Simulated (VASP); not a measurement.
# Cd15Te16 (a cell with a defect) in VASP: single point with PBE

Aim: the single point of Cd15Te16 (a cell with a defect) with PBE.

All numbers are computed with VASP 6.6.1; they aren't measurements. Logs are shortened: lines on timing, memory, paths and dates and some standing lists are left out, and cuts for length are marked.

### 1 The cell of the first run

The cell holds a defect, 31 atoms: a = 11.462 Å, b = 11.462 Å, c = 11.462 Å, α = 109.47°, β = 109.47°, γ = 109.47°.

### 2 Single point, PBE (atoms taken out, then relaxed in part)

INCAR reads:

```
SYSTEM = Cd15Te16
PREC = Accurate
ENCUT = 400
EDIFF = 1E-6
ISMEAR = 0
SIGMA = 0.01
LREAL = Auto
LASPH = .True.
NELM = 120
ALGO = Normal
ISIF = 2
LWAVE = .False.
LCHARG = .False.
GGA = PE
NBANDS = 159
GGA_COMPAT = .False.
```

KPOINTS reads:

```
Automatic mesh
0
Gamma
  2 2 2
  0.5 0.5 0.5
```

POSCAR reads:

```
Cd15Te16
1.0
   -6.6173732490      6.6173732490     -6.6173732490
   -6.6173732490     -6.6173732490      6.6173732490
    6.6173732490      6.6173732490      6.6173732490
Cd Te
15 16
Direct
    0.7559861416      0.2493770511      0.0002103207
    0.7567830030     -0.0004395963      0.2497073046
    0.4995650122      0.4995592254      0.0000212739
    0.4927487689      0.2431635946      0.2437421876
    0.4996316953     -0.0005182957      0.4999823907
    0.2493614488      0.7562903796     -0.0002272385
    0.2433334247      0.4929807779      0.2438303942
    0.2428233836      0.2428653223      0.4926269854
    0.2491723799     -0.0006796887      0.7565328016
   -0.0004146720      0.7563461287      0.2493812116
   -0.0004625890      0.4993992898      0.5001296796
   -0.0003345874      0.2490208694      0.7564318620
    0.7503625804      0.7502136780      0.5075992025
    0.7500281975      0.5070281007      0.7502404729
    0.5072067718      0.7500825725      0.7507269290
   -0.0001597783     -0.0002989823      0.2355016015
    0.7484178790      0.2482135888      0.2489277501
    0.7508862927     -0.0004242654      0.5000368637
    0.5001161555      0.5000262865      0.2517339054
    0.4996026543      0.2506505164      0.5000614465
    0.4996653049     -0.0005634247      0.7511282033
    0.2484455424      0.7486085971      0.2487482081
    0.2509404089      0.4998370669      0.5002942572
    0.2484026984      0.2482377505      0.7483677927
    0.2355933999     -0.0002725398     -0.0000814762
   -0.0003609306      0.7505193686      0.4998038820
   -0.0004340138      0.4996146314      0.7513546461
   -0.0003006724      0.2362589300      0.0003631651
    0.7645903786      0.7644750666      0.7648210714
    0.7506327738      0.4998478732     -0.0001384894
    0.5000634916      0.7507838587      0.0001773617
```

Potentials or basis: VASP PAW PBE potentials, release 64 (Cd, Te).

Run with:

```sh
> cat potpaw_PBE.64/Cd/POTCAR potpaw_PBE.64/Te/POTCAR > POTCAR
> mpirun -np 1 vasp_std > vasp.out
```

OUTCAR:

```text
SYSTEM = Cd15Te16
   PREC = Accurate
   ENCUT = 400
   EDIFF = 1E-6
   ISMEAR = 0
   LREAL = Auto
   LASPH = .True.
   NELM = 120
   ISIF = 2
   GGA = PE

 ion  position               nearest neighbor table
   1  0.756  0.249  0.000-  28 2.85  17 2.89  21 2.89  30 2.89
   2  0.757  1.000  0.250-  16 2.84  31 2.89  17 2.89  18 2.89
   3  0.500  0.500  0.000-  31 2.88  30 2.88  19 2.88  24 2.88
   4  0.493  0.243  0.244-  25 2.85  20 2.88  19 2.89  17 2.89
   5  0.500  0.999  0.500-  22 2.88  21 2.88  20 2.88  18 2.88
   6  0.249  0.756  1.000-  25 2.85  27 2.89  22 2.89  31 2.89
   7  0.243  0.493  0.244-  28 2.85  23 2.89  19 2.89  22 2.89
   8  0.243  0.243  0.493-  16 2.84  20 2.89  23 2.89  24 2.89
   9  0.249  0.999  0.757-  25 2.84  26 2.89  24 2.89  21 2.89
  10  1.000  0.756  0.249-  16 2.85  22 2.89  30 2.89  26 2.89
  11  1.000  0.499  0.500-  27 2.88  17 2.88  26 2.88  23 2.88
  12  1.000  0.249  0.756-  28 2.85  18 2.88  24 2.89  27 2.89
  13  0.750  0.750  0.508-  29 2.84  18 2.89  26 2.89  19 2.89
  14  0.750  0.507  0.750-  29 2.84  27 2.89  30 2.89  20 2.89
  15  0.507  0.750  0.751-  29 2.85  31 2.88  21 2.89  23 2.89
  16  1.000  1.000  0.236-   2 2.84   8 2.84  10 2.85
  17  0.748  0.248  0.249-  11 2.88   1 2.89   2 2.89   4 2.89
  18  0.751  1.000  0.500-   5 2.88  12 2.88  13 2.89   2 2.89
  19  0.500  0.500  0.252-   3 2.88   4 2.89   7 2.89  13 2.89
  20  0.500  0.251  0.500-   5 2.88   4 2.88   8 2.89  14 2.89
  21  0.500  0.999  0.751-   5 2.88  15 2.89   1 2.89   9 2.89
  22  0.248  0.749  0.249-   5 2.88  10 2.89   6 2.89   7 2.89
  23  0.251  0.500  0.500-  11 2.88   7 2.89   8 2.89  15 2.89
  24  0.248  0.248  0.748-   3 2.88  12 2.89   9 2.89   8 2.89
  25  0.236  1.000  1.000-   9 2.84   6 2.85   4 2.85
  26  1.000  0.751  0.500-  11 2.88   9 2.89  13 2.89  10 2.89
  27  1.000  0.500  0.751-  11 2.88   6 2.89  14 2.89  12 2.89
  28  1.000  0.236  0.000-   7 2.85   1 2.85  12 2.85
  29  0.765  0.764  0.765-  13 2.84  14 2.84  15 2.85
  30  0.751  0.500  1.000-   3 2.88  10 2.89  14 2.89   1 2.89
  31  0.500  0.751  0.000-   3 2.88  15 2.88   2 2.89   6 2.89

  LATTYP: Found a body centered cubic cell.
 ALAT       =    13.2347464980

  Lattice vectors:

 A1 = (  -6.6173732490,   6.6173732490,  -6.6173732490)
 A2 = (  -6.6173732490,  -6.6173732490,   6.6173732490)
 A3 = (   6.6173732490,   6.6173732490,   6.6173732490)

Analysis of symmetry for initial positions (statically):
=====================================================================
 Subroutine PRICEL returns:
 Original cell was already a primitive cell.

 Routine SETGRP: Setting up the symmetry group for a
 body centered cubic supercell.

 Subroutine GETGRP returns: Found  1 space group operations
 (whereof  1 operations were pure point group operations)
 out of a pool of 48 trial point group operations.

The static configuration has the point symmetry C_1 .

Analysis of symmetry for dynamics (positions and initial velocities):
=====================================================================
 Subroutine PRICEL returns:
 Original cell was already a primitive cell.

 Routine SETGRP: Setting up the symmetry group for a
 body centered cubic supercell.

 Subroutine GETGRP returns: Found  1 space group operations
 (whereof  1 operations were pure point group operations)
 out of a pool of 48 trial point group operations.

The dynamic configuration has the point symmetry C_1 .

 Subroutine INISYM returns: Found  1 space group operations
 (whereof  1 operations are pure point group operations),
 and found     1 'primitive' translations

----------------------------------------------------------------------------------------

                                     Primitive cell

  volume of cell :    1159.0893

  direct lattice vectors                    reciprocal lattice vectors
    -6.617373249  6.617373249 -6.617373249    -0.075558682  0.075558682  0.000000000
    -6.617373249 -6.617373249  6.617373249    -0.075558682  0.000000000  0.075558682
     6.617373249  6.617373249  6.617373249     0.000000000  0.075558682  0.075558682

  length of vectors
    11.461626680 11.461626680 11.461626680     0.106856113  0.106856113  0.106856113

  position of ions in fractional coordinates (direct lattice)
     0.755986142  0.249377051  0.000210321
     0.756783003  0.999560404  0.249707305
     0.499565012  0.499559225  0.000021274
     0.492748769  0.243163595  0.243742188
     0.499631695  0.999481704  0.499982391
     0.249361449  0.756290380  0.999772761
[... 23 lines left out ...]
     0.750632774  0.499847873  0.999861511
     0.500063492  0.750783859  0.000177362

  ion indices of the primitive-cell ions
   primitive index   ion index
                 1           1
                 2           2
                 3           3
                 4           4
                 5           5
                 6           6
[... 23 lines left out ...]
                30          30
                31          31

----------------------------------------------------------------------------------------

 KPOINTS: Automatic mesh

Automatic generation of k-mesh.
 Grid dimensions read from file:
 generate k-points for:    2    2    2

 Generating k-lattice:

  Cartesian coordinates                     Fractional coordinates (reciprocal lattice)
    -0.037779341  0.037779341  0.000000000     0.500000000  0.000000000  0.000000000
    -0.037779341  0.000000000  0.037779341     0.000000000  0.500000000  0.000000000
     0.000000000  0.037779341  0.037779341     0.000000000  0.000000000  0.500000000

  Length of vectors
     0.053428056  0.053428056  0.053428056

  Shift w.r.t. Gamma in fractional coordinates (k-lattice)
     0.500000000  0.500000000  0.500000000

 Subroutine IBZKPT returns following result:
 ===========================================

 Found      4 irreducible k-points:

 Following reciprocal coordinates:
            Coordinates               Weight
  0.250000  0.250000  0.250000      2.000000
 -0.250000  0.250000  0.250000      2.000000
  0.250000 -0.250000  0.250000      2.000000
  0.250000  0.250000 -0.250000      2.000000
   k-points           NKPTS =      4   k-points in BZ     NKDIM =      4   number of bands    NBANDS=    159
   number of dos      NEDOS =    301   number of ions     NIONS =     31
   total plane-waves  NPLWV = 512000
   dimension x,y,z NGX =    80 NGY =   80 NGZ =   80
   dimension x,y,z NGXF=   160 NGYF=  160 NGZF=  160
   ions per type =              15  16
   NGX,Y,Z   is equivalent  to a cutoff of  11.60, 11.60, 11.60 a.u.
   NGXF,Y,Z  is equivalent  to a cutoff of  23.21, 23.21, 23.21 a.u.
 SYSTEM =  Cd15Te16
   PREC   = accura    normal or accurate (medium, high low for compatibility)
   ISTART =      0    job   : 0-new  1-cont  2-samecut
   ICHARG =      2    charge: 1-file 2-atom 10-const
   ISPIN  =      1    spin polarized calculation?
   LNONCOLLINEAR =      F non collinear calculations
   LSORBIT =      F    spin-orbit coupling
   LASPH  =      T    aspherical Exc in radial PAW
   ENCUT  =  400.0 eV  29.40 Ry    5.42 a.u.  18.69 18.69 18.69*2*pi/ulx,y,z
   NELM   =    120;   NELMIN=  2; NELMDL= -5     # of ELM steps
   EDIFF  = 0.1E-05   stopping-criterion for ELM
   LREAL  =      T    real-space projection
   EDIFFG = 0.1E-04   stopping-criterion for IOM
   NSW    =      0    number of steps for IOM
[... 5 lines left out ...]
   TEBEG  =    0.0;   TEEND  =   0.0 temperature during run
   PSTRESS=    0.0 pullay stress
   NELECT =     276.0000    total number of electrons
   NUPDOWN=      -1.0000    fix difference up-down
   EMIN   =  10.00;   EMAX   =-10.00  energy-range for DOS
   EFERMI =   0.00;   METHOD = LEGACY
   ISMEAR =     0;   SIGMA  =   0.01  broadening in eV -4-tet -1-fermi 0-gaus
   EFERMI_NEDOS =   21; number of points for ismear=-14 and -15
   IALGO  =     38    algorithm
   IMIX   =      4    mixing-type and parameters
     AMIX     =   0.40;   BMIX     =  1.00
     AMIX_MAG =   1.60;   BMIX_MAG =  1.00
  volume/ion in A,a.u.               =      37.39       252.32
  Fermi-wavevector in a.u.,A,eV,Ry     =   1.014703  1.917510 14.008857  1.029622
  Thomas-Fermi vector in A             =   2.147946
   LORBIT       =      0    0 simple, 1 ext, 2 COOP (PROOUT), +10 PAW based schemes
   GGA     = PE    functional components
   LHFCALC =     F    Hartree Fock is set to
   AEXX    =    0.0000 exact exchange contribution
   IVDW    =     0    specifies the selected vdW correction
   LEPSILON=     F    determine dielectric tensor
   LRPA    =     F    only Hartree local field effects (RPA)
 non-spin polarized calculation
 Gauss-broadening in eV      SIGMA  =   0.01
  energy-cutoff  :      400.00
  volume of cell :     1159.09
 maximum number of plane-waves:     21084
 NGX is ok and might be reduce to    80

 number of electron     276.0000129 magnetization

 Free energy of the ion-electron system (eV)
  ---------------------------------------------------
  ext. energy  EPLUGINS =         0.00000000
  ---------------------------------------------------
  free energy    TOTEN  =       -73.40923188 eV

  energy without entropy =      -73.40362464  energy(sigma->0) =      -73.40642826

 E-fermi :   1.4222     XC(G=0):  -8.1982

 val. band max:        1.4160713999   @ k =   0.2500   0.2500  -0.2500
 cond. band min:       1.4384614644   @ k =   0.2500   0.2500   0.2500
 fundamental gap:      0.0223900645
 Fermi energy:         1.4221946390

 k-point     1 :       0.2500    0.2500    0.2500
  band No.  band energies     occupation
      1      -8.9933      2.00000
      2      -8.9921      2.00000
      3      -8.9916      2.00000
      4      -8.9304      2.00000
      5      -8.7931      2.00000
      6      -8.7922      2.00000
[... 142 lines left out ...]
    149       4.6128      0.00000
    150       4.6134      0.00000

 k-point     2 :      -0.2500    0.2500    0.2500
  band No.  band energies     occupation
      1      -9.0798      2.00000
      2      -8.9179      2.00000
      3      -8.9004      2.00000
      4      -8.9001      2.00000
      5      -8.8809      2.00000
      6      -8.8289      2.00000
[... 142 lines left out ...]
    149       4.6967      0.00000
    150       4.8034      0.00000

 k-point     3 :       0.2500   -0.2500    0.2500
  band No.  band energies     occupation
      1      -9.0798      2.00000
      2      -8.9178      2.00000
      3      -8.9004      2.00000
      4      -8.9000      2.00000
      5      -8.8811      2.00000
      6      -8.8288      2.00000
[... 142 lines left out ...]
    149       4.6979      0.00000
    150       4.8022      0.00000

 k-point     4 :       0.2500    0.2500   -0.2500
  band No.  band energies     occupation
      1      -9.0797      2.00000
      2      -8.9182      2.00000
      3      -8.9011      2.00000
      4      -8.8992      2.00000
      5      -8.8806      2.00000
      6      -8.8289      2.00000
[... 142 lines left out ...]
    149       4.6971      0.00000
    150       4.8032      0.00000
 [bands above 150 left out]

------------------------ aborting loop because EDIFF is reached ----------------------------------------

  FORCE on cell =-STRESS in cart. coord.  units (eV):
  Direction    XX          YY          ZZ          XY          YZ          ZX
  --------------------------------------------------------------------------------------
  -------------------------------------------------------------------------------------
  Total       -5.6264940     -5.6558894     -5.5742573     -0.0044819      0.0224646      0.0077886
  in kB       -7.7773485     -7.8179808     -7.7051431     -0.0061951      0.0310522      0.0107659
  external PRESSURE =      -7.7668241 kB  Pullay stress =       0.0000000 kB

 VOLUME and BASIS-vectors are now :
 -----------------------------------------------------------------------------
  energy-cutoff  :      400.00
  volume of cell :     1159.09
      direct lattice vectors                 reciprocal lattice vectors
    -6.617373249  6.617373249 -6.617373249    -0.075558682  0.075558682  0.000000000
    -6.617373249 -6.617373249  6.617373249    -0.075558682  0.000000000  0.075558682
     6.617373249  6.617373249  6.617373249     0.000000000  0.075558682  0.075558682

 POSITION                                       TOTAL-FORCE (eV/Angst)
 -----------------------------------------------------------------------------------
     -6.65147      3.35381     -3.35103        -0.011915     -0.005617      0.001225
     -9.96997      0.04586      3.25896         0.008520      0.010038      0.006951
     -6.61144      0.00018      0.00010         0.014454      0.000273     -0.001022
     -3.25687      3.26453     -0.03867        -0.001560     -0.002850     -0.013947
     -6.61162      0.00088      6.61626         0.001482      0.002142     -0.000606
     -0.03890      3.26133      9.97041        -0.011413      0.007519     -0.001380
[... 23 lines left out ...]
     -1.65844      8.27599      4.95692         0.000500      0.004542     -0.004326
     -8.27615     -1.65794      1.66028         0.004422     -0.006361      0.004925
 -----------------------------------------------------------------------------------
    total drift:                               -0.034523     -0.003339      0.005700

  FREE ENERGIE OF THE ION-ELECTRON SYSTEM (eV)
  ---------------------------------------------------
  free  energy   TOTEN  =       -73.4092318811 eV

  energy  without entropy=      -73.4036246441  energy(sigma->0) =      -73.40642826
```

It took 34 min on 1 thread of Oxide Virtual Turin-like, shared host; peak memory 1.1 GiB.

What came out:

- Free energy: -73.4092 eV
- Pressure: -0.8 GPa
- Largest force: 0.034 eV/Å
- Band gap on the k mesh: zero (bands 138 and 139 overlap by 0.02 eV)

Forces in eV/Å, atoms in the order of the input:
```
Cd  -0.012 -0.006  0.001
Cd   0.009  0.010  0.007
Cd   0.014  0.000 -0.001
Cd  -0.002 -0.003 -0.014
Cd   0.001  0.002 -0.001
Cd  -0.011  0.008 -0.001
Cd  -0.004 -0.009  0.002
Cd   0.005  0.004  0.005
Cd  -0.008  0.005 -0.006
Cd   0.009  0.006  0.012
Cd   0.000 -0.001  0.000
Cd  -0.002  0.003  0.014
Cd   0.003 -0.003 -0.008
Cd   0.013 -0.009 -0.005
Cd   0.006 -0.008 -0.012
Te  -0.016 -0.020 -0.018
Te  -0.012  0.005  0.005
Te   0.009 -0.006  0.006
Te   0.004 -0.022 -0.018
Te   0.003  0.001  0.000
Te  -0.013 -0.001 -0.003
Te  -0.014  0.007  0.004
Te   0.005 -0.003 -0.001
Te   0.003  0.024  0.020
Te   0.018 -0.011  0.022
Te   0.004  0.001  0.005
Te  -0.013 -0.008 -0.009
Te   0.012  0.014 -0.028
Te  -0.017  0.020  0.022
Te   0.001  0.005 -0.004
Te   0.004 -0.006  0.005
```

Caveat: the cell differs from its parent crystal (atoms taken out, then relaxed in part); spin-orbit coupling is left out, which moves the levels of the heavy elements.

The gap in the log of VASP goes by the Fermi energy; the results here count the filled bands.